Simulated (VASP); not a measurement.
# Al2Cu (I4/mcm) in VASP: a series of runs, part 2 of 2

VASP 6.6.1.

### 4 Single point, PBE

This run uses another cell than the first one, of 15.94 Å³/atom.

Contents of INCAR:

```
ALGO = Fast
EDIFF = 1E-6
ENCUT = 520
GGA = PE
ISIF = 2
ISMEAR = 0
LASPH = T
LCHARG = F
LREAL = F
LWAVE = F
NBANDS = 26
NELM = 80
PREC = Accurate
SIGMA = 0.15
```

Contents of KPOINTS:

```
k-points
0
Gamma
  10 10 10
```

Contents of POSCAR:

```
Al2Cu
1.0
   -3.1774500000      3.1774500000      2.3680500000
    3.1774500000     -3.1774500000      2.3680500000
    3.1774500000      3.1774500000     -2.3680500000
Al Cu
4 2
Direct
    0.1587211657      0.6587211657      0.8174423314
    0.6587211657      0.8412788343      0.5000000000
    0.8412788343      0.3412788343      0.1825576686
    0.3412788343      0.1587211657      0.5000000000
    0.7500000000      0.7500000000      0.0000000000
    0.2500000000      0.2500000000      0.0000000000
```

Potentials or basis: VASP PAW PBE potentials, release 64 (Al, Cu).

Launch:

```sh
$ cat potpaw_PBE.64/Al/POTCAR potpaw_PBE.64/Cu/POTCAR > POTCAR
$ mpirun -np 1 vasp_std > vasp.out
```

OUTCAR:

```text
EDIFF = 1E-6
   ENCUT = 520
   GGA = PE
   ISIF = 2
   ISMEAR = 0
   LASPH = T
   LREAL = F
   NELM = 80
   PREC = Accurate

 ion  position               nearest neighbor table
   1  0.159  0.659  0.817-   5 2.67   6 2.67   5 2.67   6 2.67   3 2.85   3 2.88   3 2.88   4 3.11
                             2 3.11   2 3.11   4 3.11
   2  0.659  0.841  0.500-   6 2.67   5 2.67   5 2.67   6 2.67   4 2.85   4 2.88   4 2.88   3 3.11
                             1 3.11   1 3.11   3 3.11
   3  0.841  0.341  0.183-   5 2.67   6 2.67   5 2.67   6 2.67   1 2.85   1 2.88   1 2.88   2 3.11
                             4 3.11   4 3.11   2 3.11
   4  0.341  0.159  0.500-   5 2.67   6 2.67   6 2.67   5 2.67   2 2.85   2 2.88   2 2.88   1 3.11
                             1 3.11   3 3.11   3 3.11
   5  0.750  0.750  0.000-   6 2.37   6 2.37   1 2.67   2 2.67   3 2.67   4 2.67   2 2.67   4 2.67
                             1 2.67   3 2.67
   6  0.250  0.250  0.000-   5 2.37   5 2.37   1 2.67   3 2.67   4 2.67   3 2.67   4 2.67   1 2.67
                             2 2.67   2 2.67

  LATTYP: Found a body centered tetragonal cell.
 ALAT       =     6.3549000000
 C/A-ratio  =     0.7452674314

  Lattice vectors:

 A1 = (  -3.1774500000,   3.1774500000,   2.3680500000)
 A2 = (   3.1774500000,  -3.1774500000,   2.3680500000)
 A3 = (   3.1774500000,   3.1774500000,  -2.3680500000)

Analysis of symmetry for initial positions (statically):
=====================================================================
 Subroutine PRICEL returns:
 Original cell was already a primitive cell.

 Routine SETGRP: Setting up the symmetry group for a
 body centered tetragonal supercell.

 Subroutine GETGRP returns: Found 16 space group operations
 (whereof  8 operations were pure point group operations)
 out of a pool of 16 trial point group operations.

The static configuration has the point symmetry C_4h.
 The point group associated with its full space group is D_4h.

Analysis of symmetry for dynamics (positions and initial velocities):
=====================================================================
[... 144 lines left out ...]
   GGA     = PE    functional components
   LHFCALC =     F    Hartree Fock is set to
   AEXX    =    0.0000 exact exchange contribution
   IVDW    =     0    specifies the selected vdW correction
   LEPSILON=     F    determine dielectric tensor
   LRPA    =     F    only Hartree local field effects (RPA)
 non-spin polarized calculation
 RMM-DIIS sequential band-by-band and
 Gauss-broadening in eV      SIGMA  =   0.15
  energy-cutoff  :      520.00
  volume of cell :       95.63
 maximum number of plane-waves:      2605
 NGX is ok and might be reduce to    40

 number of electron      33.9999970 magnetization

 Free energy of the ion-electron system (eV)
  ---------------------------------------------------
  ext. energy  EPLUGINS =         0.00000000
  ---------------------------------------------------
  free energy    TOTEN  =       -23.13558779 eV

  energy without entropy =      -23.11012365  energy(sigma->0) =      -23.12285572

 E-fermi :   7.3411     XC(G=0): -10.5759

 val. band max:        7.3297835911   @ k =  -0.2000  -0.3000   0.1000
 cond. band min:       7.3507018603   @ k =   0.4000   0.1000   0.1000
 fundamental gap:      0.0209182693
 Fermi energy:         7.3410627177

 k-point     1 :       0.0000    0.0000    0.0000
  band No.  band energies     occupation
      1      -3.0260      2.00000
      2       2.1230      2.00000
      3       2.2960      2.00000
      4       2.5033      2.00000
      5       2.5033      2.00000
      6       3.3024      2.00000
[... 685 lines left out ...]
     25      13.2126      0.00000
     26      13.6758      0.00000

 [... further k-points ...]

------------------------ aborting loop because EDIFF is reached ----------------------------------------

  FORCE on cell =-STRESS in cart. coord.  units (eV):
  Direction    XX          YY          ZZ          XY          YZ          ZX
  --------------------------------------------------------------------------------------
  -------------------------------------------------------------------------------------
  Total       -5.0706186     -5.0706186      0.9189052      0.0000000      0.0000000      0.0000000
  in kB      -84.9499675    -84.9499675     15.3947625      0.0000000      0.0000000      0.0000000
  external PRESSURE =     -51.5017242 kB  Pullay stress =       0.0000000 kB

 VOLUME and BASIS-vectors are now :
 -----------------------------------------------------------------------------
  energy-cutoff  :      520.00
  volume of cell :       95.63
      direct lattice vectors                 reciprocal lattice vectors
    -3.177450000  3.177450000  2.368050000     0.000000000  0.157358888  0.211144190
     3.177450000 -3.177450000  2.368050000     0.157358888  0.000000000  0.211144190
     3.177450000  3.177450000 -2.368050000     0.157358888  0.157358888  0.000000000

 POSITION                                       TOTAL-FORCE (eV/Angst)
 -----------------------------------------------------------------------------------
      4.18611      1.00866      0.00000        -0.091486     -0.091486     -0.000000
      2.16879      1.00866      2.36805         0.091486     -0.091486     -0.000000
     -1.00866      2.16879      2.36805         0.091486      0.091486      0.000000
      1.00866      2.16879      0.00000        -0.091486      0.091486      0.000000
      0.00000      0.00000      3.55208         0.000000      0.000000     -0.000000
      0.00000      0.00000      1.18403         0.000000      0.000000     -0.000000
 -----------------------------------------------------------------------------------
    total drift:                               -0.000000     -0.000000      0.000000

  FREE ENERGIE OF THE ION-ELECTRON SYSTEM (eV)
  ---------------------------------------------------
  free  energy   TOTEN  =       -23.1355877912 eV

  energy  without entropy=      -23.1101236501  energy(sigma->0) =      -23.12285572
```

stdout:

```text
POSCAR found type information on POSCAR AlCu
 POSCAR found :  2 types and       6 ions
 scaLAPACK will be used
 LDA part: xc-table for (Slater+PW92), standard interpolation
 POSCAR, INCAR and KPOINTS ok, starting setup
 FFT: planning ... GRIDC
 FFT: planning ... GRID_SOFT
 FFT: planning ... GRID
 WAVECAR not read
 entering main loop
```

It took 8.4 min on 1 thread of AMD EPYC 7R43 (Zen 3), shared host; peak memory 0.36 GiB.

What came out:

```
Free energy            : -23.1356 eV
Pressure               : -5.2 GPa
Largest force          : 0.129 eV/Å
Band gap on the k mesh : zero (bands 17 and 18 overlap by 4.63 eV)
```

Forces on the atoms (eV/Å):
```
Al  -0.091 -0.091  0.000
Al   0.091 -0.091  0.000
Al   0.091  0.091  0.000
Al  -0.091  0.091  0.000
Cu   0.000  0.000  0.000
Cu   0.000  0.000  0.000
```

Stress tensor (GPa, compression positive):
```
-8.49  0.00  0.00
 0.00 -8.49  0.00
 0.00  0.00  1.54
```

Levels at points of the mesh, in eV from the Fermi level:
```csv
k point,band 13,band 14,band 15,band 16,band 17,band 18,band 19,band 20,band 21,band 22
"(0.00, 0.00, 0.00)",-2.92,-2.32,-1.20,-0.91,-0.91,-0.79,-0.06,0.14,1.57,1.57
"(0.50, 0.00, 0.00)",-3.04,-3.04,-2.59,-2.59,-0.09,-0.09,3.26,3.26,3.63,3.63
"(0.50, 0.50, 0.00)",-2.36,-2.15,-1.76,-1.69,-0.72,-0.35,0.12,0.49,4.37,4.77
"(0.50, 0.50, 0.50)",-3.32,-2.92,-2.92,-1.55,2.75,2.93,2.98,2.98,3.93,4.66
```

Caveat: the stress differs along the axes, from -8 to 2 GPa.

### 5 Single point, PBE

This run uses another cell than the first one, of 15.97 Å³/atom.

Contents of INCAR:

```
SYSTEM = Al2Cu
  PREC = Accurate
  ENCUT = 520
  EDIFF = 1E-6
  ISMEAR = 0
  SIGMA = 0.15
  LREAL = .False.
  LASPH = .True.
  NELM = 100
  ALGO = Fast
  ISIF = 2
  LWAVE = .False.
  LCHARG = .False.
  GGA = PE
  NBANDS = 26
```

Contents of KPOINTS:

```
Automatic mesh
0
Gamma
  10 10 10
  0 0 0
```

POSCAR: that of step 4 with these lines changed.

```diff
@@ -2,5 +2,5 @@
 1.0
-   -3.1774500000      3.1774500000      2.3680500000
-    3.1774500000     -3.1774500000      2.3680500000
-    3.1774500000      3.1774500000     -2.3680500000
+   -3.1169500000      3.1169500000      2.4657000000
+    3.1169500000     -3.1169500000      2.4657000000
+    3.1169500000      3.1169500000     -2.4657000000
 Al Cu
```

Launch:

```sh
$ cat potpaw_PBE.64/Al/POTCAR potpaw_PBE.64/Cu/POTCAR > POTCAR
$ mpirun -np 1 vasp_std > vasp.out
```

Wall time 9.7 min (1 thread of AMD EPYC 7R43 (Zen 3), shared host); peak memory 0.36 GiB.

It converged, with:

- Free energy: -23.2705 eV
- Pressure: -5.7 GPa
- Largest force: 0.016 eV/Å
- Band gap on the k mesh: zero (bands 17 and 18 overlap by 4.30 eV)

Forces in eV/Å, atoms in the order of the input:
```
Al  -0.011 -0.011  0.000
Al   0.011 -0.011  0.000
Al   0.011  0.011  0.000
Al  -0.011  0.011  0.000
Cu   0.000  0.000  0.000
Cu   0.000  0.000  0.000
```

Stress tensor (GPa, compression positive):
```
-6.43  0.00  0.00
 0.00 -6.43  0.00
 0.00  0.00 -4.24
```

Levels at points of the mesh, in eV from the Fermi level:
```
           k point  band 15  band 16  band 17  band 18  band 19  band 20
(0.00, 0.00, 0.00)    -1.11    -1.02    -1.02    -0.86    -0.47     0.15
(0.50, 0.00, 0.00)    -2.50    -2.50     0.15     0.15     3.70     3.70
(0.50, 0.50, 0.00)    -1.39    -1.25    -1.05    -0.59     0.57     0.97
(0.50, 0.50, 0.50)    -3.01    -1.70     2.52     2.96     2.96     3.12
```

Caveat: the cell stands under tension.

### 6 Single point, PBE

This run uses another cell than the first one, of 15.96 Å³/atom.

Contents of INCAR:

```
SYSTEM = Al2Cu
PREC     = Accurate       ! precision mode
ENCUT    = 520            ! plane-wave cutoff, eV
EDIFF    = 1E-6           ! SCF threshold, eV
ISMEAR   = 0              ! smearing method
SIGMA    = 0.15           ! smearing width, eV
LREAL    = .FALSE.        ! projectors in reciprocal space
LASPH    = .TRUE.         ! aspherical terms in the spheres
NELM     = 60             ! most SCF steps
ALGO     = Fast           ! electronic algorithm
ISIF     = 2              ! what is computed and relaxed
LWAVE    = .FALSE.        ! write WAVECAR
LCHARG   = .TRUE.         ! write CHGCAR
GGA      = PE             ! functional
LELF     = .TRUE.         ! ELF
LVHAR    = .TRUE.       
NBANDS   = 26             ! bands
```

Contents of KPOINTS:

```
Automatic mesh
0
G
  10 10 10
  0 0 0
```

POSCAR: that of step 5 with these lines changed.

```diff
@@ -2,5 +2,5 @@
 1.0
-   -3.1169500000      3.1169500000      2.4657000000
-    3.1169500000     -3.1169500000      2.4657000000
-    3.1169500000      3.1169500000     -2.4657000000
+   -3.0564000000      3.0564000000      2.5633500000
+    3.0564000000     -3.0564000000      2.5633500000
+    3.0564000000      3.0564000000     -2.5633500000
 Al Cu
```

Potentials or basis: VASP PAW PBE potentials, release 64 (Al, Cu).

Launch:

```sh
$ cat potpaw_PBE.64/Al/POTCAR potpaw_PBE.64/Cu/POTCAR > POTCAR
$ mpirun -np 1 vasp_std > vasp.out
```

OUTCAR:

```text
SYSTEM = Al2Cu
   PREC = Accurate
   ENCUT = 520
   EDIFF = 1E-6
   ISMEAR = 0
   LREAL = .FALSE.
   LASPH = .TRUE.
   NELM = 60
   ISIF = 2
   GGA = PE

 ion  position               nearest neighbor table
   1  0.159  0.659  0.817-   5 2.63   6 2.63   5 2.63   6 2.63   3 2.74   3 3.01   3 3.01   4 3.21
                             2 3.21   2 3.21   4 3.21   4 3.25   2 3.25   2 3.25   4 3.25
   2  0.659  0.841  0.500-   6 2.63   5 2.63   5 2.63   6 2.63   4 2.74   4 3.01   4 3.01   3 3.21
                             1 3.21   1 3.21   3 3.21   1 3.25   3 3.25   1 3.25   3 3.25
   3  0.841  0.341  0.183-   5 2.63   6 2.63   5 2.63   6 2.63   1 2.74   1 3.01   1 3.01   2 3.21
                             4 3.21   4 3.21   2 3.21   2 3.25   4 3.25   4 3.25   2 3.25
   4  0.341  0.159  0.500-   5 2.63   6 2.63   6 2.63   5 2.63   2 2.74   2 3.01   2 3.01   1 3.21
                             1 3.21   3 3.21   3 3.21   1 3.25   3 3.25   3 3.25   1 3.25
   5  0.750  0.750  0.000-   6 2.56   6 2.56   1 2.63   2 2.63   3 2.63   4 2.63   2 2.63   4 2.63
                             1 2.63   3 2.63
   6  0.250  0.250  0.000-   5 2.56   5 2.56   1 2.63   3 2.63   4 2.63   3 2.63   4 2.63   1 2.63
                             2 2.63   2 2.63

  LATTYP: Found a body centered tetragonal cell.
 ALAT       =     6.1128000000
 C/A-ratio  =     0.8386827640
[... 201 lines left out ...]
  band No.  band energies     occupation
      1      -3.0322      2.00000
      2       2.2990      2.00000
      3       2.4446      2.00000
      4       2.4446      2.00000
      5       2.6080      2.00000
      6       3.3322      2.00000
[... 685 lines left out ...]
     25      13.9395      0.00000
     26      14.3334      0.00000

 [... further k-points ...]

------------------------ aborting loop because EDIFF is reached ----------------------------------------

  FORCE on cell =-STRESS in cart. coord.  units (eV):
  Direction    XX          YY          ZZ          XY          YZ          ZX
  --------------------------------------------------------------------------------------
  -------------------------------------------------------------------------------------
  Total       -2.6236889     -2.6236889     -4.7647320      0.0000000     -0.0000000      0.0000000
  in kB      -43.8868733    -43.8868733    -79.7004512      0.0000000     -0.0000000      0.0000000
  external PRESSURE =     -55.8247326 kB  Pullay stress =       0.0000000 kB

 VOLUME and BASIS-vectors are now :
 -----------------------------------------------------------------------------
  energy-cutoff  :      520.00
  volume of cell :       95.78
      direct lattice vectors                 reciprocal lattice vectors
    -3.056400000  3.056400000  2.563350000     0.000000000  0.163591153  0.195057249
     3.056400000 -3.056400000  2.563350000     0.163591153  0.000000000  0.195057249
     3.056400000  3.056400000 -2.563350000     0.163591153  0.163591153  0.000000000

 POSITION                                       TOTAL-FORCE (eV/Angst)
 -----------------------------------------------------------------------------------
      4.02663      0.97023      0.00000         0.077436      0.077436     -0.000000
      2.08617      0.97023      2.56335        -0.077436      0.077436      0.000000
     -0.97023      2.08617      2.56335        -0.077436     -0.077436      0.000000
      0.97023      2.08617      0.00000         0.077436     -0.077436     -0.000000
      0.00000      0.00000      3.84502         0.000000     -0.000000     -0.000000
      0.00000      0.00000      1.28167         0.000000     -0.000000     -0.000000
 -----------------------------------------------------------------------------------
    total drift:                               -0.000000     -0.000000      0.000000

  FREE ENERGIE OF THE ION-ELECTRON SYSTEM (eV)
  ---------------------------------------------------
  free  energy   TOTEN  =       -23.2525755616 eV

  energy  without entropy=      -23.2315953468  energy(sigma->0) =      -23.24208545
```

Run time: 9.2 min. Hardware: 1 thread of AMD EPYC 7R43 (Zen 3), shared host; peak memory 0.34 GiB.

Results:

```
Free energy            : -23.2526 eV
Pressure               : -5.6 GPa
Largest force          : 0.110 eV/Å
Band gap on the k mesh : zero (bands 17 and 18 overlap by 3.78 eV)
```

Forces on the atoms (eV/Å):
```
Al   0.077  0.077  0.000
Al  -0.077  0.077  0.000
Al  -0.077 -0.077  0.000
Al   0.077 -0.077  0.000
Cu   0.000  0.000  0.000
Cu   0.000  0.000  0.000
```

Caveat: the cell stands under tension.

### 7 Overview

```csv
cell,gap on the mesh (eV),pressure (GPa),largest force (eV/Å)
"a = 5.053 Å, angles 103.0, 103.0, 123.5°, 6 atoms",none,-4.7,0.11
"a = 5.026 Å, angles 104.2, 104.2, 120.6°, 6 atoms",none,-5.0,0.02
"a = 5.079 Å, angles 102.6, 102.6, 124.4°, 6 atoms",none,-5.2,0.13
"a = 5.051 Å, angles 103.8, 103.8, 121.6°, 6 atoms",none,-5.7,0.02
"a = 5.025 Å, angles 105.1, 105.1, 118.7°, 6 atoms",none,-5.6,0.11
```

Alike in all rows: task single point; level PBE; potentials or basis VASP PAW PBE potentials, release 64 (Al, Cu); no spin polarisation; k mesh 10 × 10 × 10; cutoff (eV) 520; smearing gaussian 0.15 eV.

Caveats: the cell stands under tension (at least some runs); the stress differs along the axes, from -7 to 0 GPa (at least some runs); the stress differs along the axes, from -8 to 2 GPa (at least some runs).

Absolute energies hang on the potentials; compare differences alone.

The gap in the log of VASP goes by the Fermi energy; the results here count the filled bands.